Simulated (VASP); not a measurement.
Crystal: GaBAs2.

```
B As Ga
1.0
    -2.63496    2.63496    5.10584
     2.63496   -2.63496    5.10584
     2.63496    2.63496   -5.10584
B As Ga
2 4 2
Direct
  0.00000 0.00000 0.00000
  0.75000 0.25000 0.50000
  0.37500 0.32335 0.44835
  0.07335 0.62500 0.94835
  0.87500 0.92665 0.55165
  0.67665 0.12500 0.05165
  0.50000 0.50000 0.00000
  0.25000 0.75000 0.50000
```

Base run:

* Program: VASP 6.6.1
* Functional: PBE0
* Potentials or basis: VASP PAW PBE potentials, release 64 (B, As, Ga_d)
* Cutoff: 520 eV
* k mesh: 4 × 4 × 4
* Occupations: gaussian, width 0.01 eV
* Spin: no spin polarisation

Its results: band gap on the k mesh 2.23 eV (least direct gap 2.33 eV); pressure -0.5 GPa; largest force 0.108 eV/Å.

Task: The run is repeated on the same cell with these changes: functional from PBE0 to HSE06. What comes out?

Result: Band gap on the k mesh 1.56 eV (least direct gap 1.66 eV); pressure -0.3 GPa; largest force 0.121 eV/Å.

Caveats: the PAW data sets were made with another functional, which shifts forces and pressure a little.

A k mesh can miss the band edges.

Wall-clock times with 8 atoms in the input: HSE06 single point, 40 min; PBE0 single point, 43 min. They ran on 4 MPI ranks of Intel Xeon Platinum 8559C (Emerald Rapids). Launch command: `mpirun -np 4 vasp_std > vasp.out`. Each time covers all that its run computed. The hosts were shared with other jobs, which can slow a run.
